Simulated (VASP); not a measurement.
# Si (I4_1/amd) in VASP: a series of runs, part 4 of 4

VASP 6.6.1. Earlier steps stand in the parts before.

## Step 6: Electric field gradients, r2SCAN (15.70 Å³/atom)

This run uses another cell than the first one, of 15.70 Å³/atom.

Input file POSCAR:

```
Si
1.0
   -2.4102541710      2.4102541710      1.3510604995
    2.4102541710     -2.4102541710      1.3510604995
    2.4102541710      2.4102541710     -1.3510604995
Si
2
Direct
    0.2500000000      0.7500000000      0.5000000000
    0.5000000000      0.5000000000      0.0000000000
```

Input file INCAR.step1:

```
SYSTEM = Si
  ALGO = Normal
  EDIFF = 1E-4
  ENCUT = 520
  GGA = PE
  ISMEAR = -1
  LASPH = .True.
  LCHARG = .False.
  LREAL = .False.
  LWAVE = .True.
  NBANDS = 11
  NELM = 60
  PREC = Accurate
  SIGMA = 0.08
```

Input file INCAR.step2:

```
SYSTEM = Si
  ALGO = Normal
  EDIFF = 1E-8
  ENCUT = 520
  ISIF = 2
  ISMEAR = -1
  ISTART = 1
  LASPH = .True.
  LCHARG = .False.
  LEFG = .True.
  LMIXTAU = .True.
  LREAL = .False.
  LWAVE = .False.
  METAGGA = R2SCAN
  NBANDS = 11
  NELM = 60
  PREC = Accurate
  SIGMA = 0.08
```

Input file KPOINTS:

```
k-points
0
Gamma
  16 16 16
  0 0 0
```

Potentials or basis: VASP PAW PBE potentials, release 64 (Si).

Command:

```console
$ cat potpaw_PBE.64/Si/POTCAR > POTCAR
$ cp INCAR.step1 INCAR
$ mpirun -np 1 vasp_std > vasp.out
$ cp INCAR.step2 INCAR
$ mpirun -np 1 vasp_std > vasp.out
```

OUTCAR:

```text
SYSTEM = Si
   EDIFF = 1E-8
   ENCUT = 520
   ISIF = 2
   ISMEAR = -1
   ISTART = 1
   LASPH = .True.
   LREAL = .False.
   METAGGA = R2SCAN
   NELM = 60
   PREC = Accurate

 ion  position               nearest neighbor table
   1  0.250  0.750  0.500-   2 2.50   2 2.50   2 2.50   2 2.50
   2  0.500  0.500  0.000-   1 2.50   1 2.50   1 2.50   1 2.50

  LATTYP: Found a body centered tetragonal cell.
 ALAT       =     4.8205083420
 C/A-ratio  =     0.5605468982

  Lattice vectors:

 A1 = (  -2.4102541710,   2.4102541710,   1.3510604995)
 A2 = (   2.4102541710,  -2.4102541710,   1.3510604995)
 A3 = (   2.4102541710,   2.4102541710,  -1.3510604995)

Analysis of symmetry for initial positions (statically):
=====================================================================
 Subroutine PRICEL returns:
 Original cell was already a primitive cell.

 Routine SETGRP: Setting up the symmetry group for a
 body centered tetragonal supercell.

 Subroutine GETGRP returns: Found 16 space group operations
 (whereof  8 operations were pure point group operations)
 out of a pool of 16 trial point group operations.

The static configuration has the point symmetry D_2d.
 The point group associated with its full space group is D_4h.

Analysis of symmetry for dynamics (positions and initial velocities):
=====================================================================
 Subroutine PRICEL returns:
 Original cell was already a primitive cell.

 Routine SETGRP: Setting up the symmetry group for a
 body centered tetragonal supercell.

 Subroutine GETGRP returns: Found 16 space group operations
 (whereof  8 operations were pure point group operations)
 out of a pool of 16 trial point group operations.

The dynamic configuration has the point symmetry D_2d.
 The point group associated with its full space group is D_4h.

 Subroutine INISYM returns: Found 16 space group operations
 (whereof  8 operations are pure point group operations),
 and found     1 'primitive' translations

----------------------------------------------------------------------------------------

                                     Primitive cell

  volume of cell :      31.3950

  direct lattice vectors                    reciprocal lattice vectors
    -2.410254171  2.410254171  1.351060499     0.000000000  0.207447001  0.370079652
     2.410254171 -2.410254171  1.351060499     0.207447001  0.000000000  0.370079652
     2.410254171  2.410254171 -1.351060499     0.207447001  0.207447001  0.000000000

  length of vectors
     3.666608080  3.666608080  3.666608080     0.424256064  0.424256064  0.293374363

  position of ions in fractional coordinates (direct lattice)
     0.250000000  0.750000000  0.500000000
     0.500000000  0.500000000  0.000000000

  ion indices of the primitive-cell ions
   primitive index   ion index
                 1           1
                 2           2

----------------------------------------------------------------------------------------

[... 85 lines left out ...]
   EFERMI_NEDOS =   21; number of points for ismear=-14 and -15
   IALGO  =     38    algorithm
   IMIX   =      4    mixing-type and parameters
     AMIX     =   0.40;   BMIX     =  1.00
     AMIX_MAG =   1.60;   BMIX_MAG =  1.00
  volume/ion in A,a.u.               =      15.70       105.93
  Fermi-wavevector in a.u.,A,eV,Ry     =   1.037890  1.961328 14.656409  1.077216
  Thomas-Fermi vector in A             =   2.172349
   LORBIT       =      0    0 simple, 1 ext, 2 COOP (PROOUT), +10 PAW based schemes
   METAGGA = R2SCAN    functional components
   LHFCALC =     F    Hartree Fock is set to
   AEXX    =    0.0000 exact exchange contribution
   IVDW    =     0    specifies the selected vdW correction
   LEPSILON=     F    determine dielectric tensor
   LRPA    =     F    only Hartree local field effects (RPA)
 non-spin polarized calculation
  energy-cutoff  :      520.00
  volume of cell :       31.39
 maximum number of plane-waves:       858
   NGX = 13   NGY = 13   NGZ = 13

 number of electron       7.9999999 magnetization

 Free energy of the ion-electron system (eV)
  ---------------------------------------------------
  ext. energy  EPLUGINS =         0.00000000
  ---------------------------------------------------
  free energy    TOTEN  =       -16.67740021 eV

  energy without entropy =      -16.66223608  energy(sigma->0) =      -16.66981814

 E-fermi :   8.7946     XC(G=0): -11.3612

 val. band max:        8.7939131841   @ k =  -0.3125   0.0625   0.0000
 cond. band min:       8.7994594125   @ k =  -0.1250   0.5000   0.1250
 fundamental gap:      0.0055462285
 Fermi energy:         8.7945594354

 k-point     1 :       0.0000    0.0000    0.0000
  band No.  band energies     occupation
      1      -5.4321      2.00000
      2       6.2246      2.00000
      3       6.2246      2.00000
      4       6.9133      2.00000
      5      10.8701      0.00000
      6      16.5060      0.00000
      7      18.0513      0.00000
      8      18.0513      0.00000
      9      18.0636      0.00000
     10      19.4820      0.00000
     11      19.9068      0.00000
[... 309 lines left out ...]
 k-point    24 :      -0.0625    0.0625    0.0000
  band No.  band energies     occupation
      1      -5.3811      2.00000
      2       5.3268      2.00000
      3       6.2710      2.00000
      4       7.6240      2.00000
      5      11.1856      0.00000
      6      15.9051      0.00000
      7      17.7572      0.00000
      8      18.0081      0.00000
      9      18.4245      0.00000
     10      19.4743      0.00000
     11      20.0097      0.00000

 [... further k-points ...]

------------------------ aborting loop because EDIFF is reached ----------------------------------------

  FORCE on cell =-STRESS in cart. coord.  units (eV):
  Direction    XX          YY          ZZ          XY          YZ          ZX
  --------------------------------------------------------------------------------------
  -------------------------------------------------------------------------------------
  Total       -0.5994002     -0.5994002     -0.5296783      0.0000000     -0.0000000      0.0000000
  in kB      -30.5891208    -30.5891208    -27.0310106      0.0000000     -0.0000000      0.0000000
  external PRESSURE =     -29.4030841 kB  Pullay stress =       0.0000000 kB

 VOLUME and BASIS-vectors are now :
 -----------------------------------------------------------------------------
  energy-cutoff  :      520.00
  volume of cell :       31.39
      direct lattice vectors                 reciprocal lattice vectors
    -2.410254171  2.410254171  1.351060499     0.000000000  0.207447001  0.370079652
     2.410254171 -2.410254171  1.351060499     0.207447001  0.000000000  0.370079652
     2.410254171  2.410254171 -1.351060499     0.207447001  0.207447001  0.000000000

 POSITION                                       TOTAL-FORCE (eV/Angst)
 -----------------------------------------------------------------------------------
      2.41025      0.00000      0.67553         0.000000     -0.000000     -0.000000
      0.00000      0.00000      1.35106        -0.000000      0.000000      0.000000
 -----------------------------------------------------------------------------------
    total drift:                                0.000000      0.000000      0.000000

  FREE ENERGIE OF THE ION-ELECTRON SYSTEM (eV)
  ---------------------------------------------------
  free  energy   TOTEN  =       -16.6774002065 eV

  energy  without entropy=      -16.6622360828  energy(sigma->0) =      -16.66981814

 Electric field gradients (V/A^2)
---------------------------------------------------------------------
 ion       V_xx      V_yy      V_zz      V_xy      V_xz      V_yz
---------------------------------------------------------------------
   1      -9.705    -9.705    19.410    -0.000    -0.000    -0.000
   2      -9.705    -9.705    19.410    -0.000    -0.000    -0.000
---------------------------------------------------------------------

 Electric field gradients after diagonalization (V/A^2)
 (convention: |V_zz| > |V_xx| > |V_yy|)
----------------------------------------------------------------------
 ion       V_xx      V_yy      V_zz     asymmetry (V_yy - V_xx)/ V_zz
----------------------------------------------------------------------
   1      -9.705    -9.705    19.410       0.000
   2      -9.705    -9.705    19.410       0.000
----------------------------------------------------------------------

           NMR quadrupolar parameters

 Cq : quadrupolar parameter    Cq=e*Q*V_zz/h
 eta: asymmetry parameters     (V_yy - V_xx)/ V_zz
 Q  : nuclear electric quadrupole moment in mb (millibarn)
----------------------------------------------------------------------
 ion       Cq(MHz)       eta       Q (mb)
----------------------------------------------------------------------
   1       0.047       0.000       1.000
   2       0.047       0.000       1.000
----------------------------------------------------------------------
```

Run time: 5.5 min. Hardware: 1 thread of Intel Xeon 6975P-C (Granite Rapids), shared host; peak memory 0.22 GiB.

What came out:

* Free energy: -16.6774 eV
* Pressure: -2.9 GPa
* Band gap on the k mesh: zero (bands 4 and 5 overlap by 6.50 eV)
* Largest electric field gradient by atom: Si +19.4 V/Å²

Electric field gradients, principal values (V/Å²):
| atom | least | middle | greatest (by size) |
| --- | --- | --- | --- |
| 1 Si | -9.705 | -9.705 | 19.410 |
| 2 Si | -9.705 | -9.705 | 19.410 |

Caveat: without QUAD_EFG the Cq values of the log hold for a quadrupole moment of 1 mb, not for the nuclei; the PAW data sets were made with another functional, which shifts forces and pressure a little.

## Step 7: Overview

| cell | gap on the mesh (eV) | pressure (GPa) |
| --- | --- | --- |
| a = 3.546 Å, angles 97.8, 97.8, 136.8°, 2 atoms | none | 9.4 |
| a = 3.577 Å, angles 97.8, 97.8, 136.8°, 2 atoms | none | 5.7 |
| a = 3.607 Å, angles 97.8, 97.8, 136.8°, 2 atoms | none | 2.4 |
| a = 3.637 Å, angles 97.8, 97.8, 136.8°, 2 atoms | none | -0.4 |
| a = 3.667 Å, angles 97.8, 97.8, 136.8°, 2 atoms | none | -2.9 |

Alike in all rows: task electric field gradients; level r2SCAN; potentials or basis VASP PAW PBE potentials, release 64 (Si); no spin polarisation; k mesh 16 × 16 × 16; cutoff (eV) 520; smearing fermi-dirac 0.08 eV.

Caveats: the PAW data sets were made with another functional, which shifts forces and pressure a little; the cell stands under pressure (at least some runs).

Total energies depend on the potentials used, so only differences within one code and one set of settings carry meaning.

The gap in the log of VASP goes by the Fermi energy; the results here count the filled bands.